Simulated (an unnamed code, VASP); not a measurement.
**One calculation of LaPd2, two programs**

INCAR

```
SYSTEM = LaPd2
PREC     = Accurate       ! precision mode
ENCUT    = 520            ! plane-wave cutoff, eV
EDIFF    = 1E-6           ! SCF threshold, eV
ISMEAR   = -1             ! smearing method
SIGMA    = 0.05           ! smearing width, eV
LREAL    = .False.        ! projectors in reciprocal space
LASPH    = .True.         ! aspherical terms in the spheres
NELM     = 100            ! most SCF steps
ALGO     = Normal         ! electronic algorithm
ISIF     = 2              ! what is computed and relaxed
LWAVE    = .False.        ! write WAVECAR
LCHARG   = .False.        ! write CHGCAR
GGA      = PE             ! functional
NBANDS   = 22             ! bands
```

KPOINTS

```
regular mesh
0
Gamma
  9 9 9
  0 0 0
```

POSCAR

```
LaPd2
1.0
   -2.0038740000      2.0038740000      4.4717310000
    2.0038740000     -2.0038740000      4.4717310000
    2.0038740000      2.0038740000     -4.4717310000
La Pd
1 2
Direct
    0.0000000000      0.0000000000      0.0000000000
    0.2500000000      0.7500000000      0.5000000000
    0.7500000000      0.2500000000      0.5000000000
```

File input.yaml:

```yaml
crystal:
  lattice:
    - [-2.003874, 2.003874, 4.471731]
    - [2.003874, -2.003874, 4.471731]
    - [2.003874, 2.003874, -4.471731]
  atoms:
    - { symbol: La, position: [0.0, 0.0, 0.0] }
    - { symbol: Pd, position: [0.25, 0.75, 0.5] }
    - { symbol: Pd, position: [0.75, 0.25, 0.5] }
hamiltonian:
  xc: pbe
  pseudopotentials: { kind: paw }
kpoints:
  mp_grid: { grid: [9, 9, 9] }
scf:
  occupations: { method: fermi_dirac, width: 0.05 }
output:
  forces: true
  stress: true
  eigenvalues: true
  write_density: true
  write_potential: true
  elf: true
  volumetric_format: npy
```

Alike in both runs: task single point; functional PBE; k mesh 9 × 9 × 9; occupations fermi-dirac, width 0.05 eV; no spin polarisation.

|  | VASP | unnamed code |
| --- | --- | --- |
| version | VASP 6.6.1 | unnamed code |
| potentials or method | VASP PAW PBE potentials, release 64 (La, Pd) | unnamed-code PAW |
| plane-wave cutoff (eV) | 520 | 420 |
| valence electrons in the cell | 31 | 47 |

```csv
,VASP,unnamed code,unnamed code less VASP
gap on the k mesh at the Fermi level (eV),none,none,-
pressure (GPa),-0.5,-0.5,+0.05
"traceless stress, the component that is largest in VASP (GPa)",0.06,0.05,-0.012
```

A gap of «none» marks a metal or a gap that the smearing closes. VASP's potentials hold 31 valence electrons a cell and the unnamed code's 47, so a difference there can come from the potentials and not from the codes.

Neither program's run includes spin-orbit coupling.

Time and hardware:

- unnamed code: 6.2 s of wall time on 2 threads of an Arm Neoverse V1, started by `dft run input.yaml --threads 2 --pin off --max-ram 5120MiB --backend cpu --events-out ev --progress --plain --runs-dir out`.

Each run was timed once on a host shared with other jobs, which can slow it. A time includes anything else that the run computed. The unnamed code was a development build.
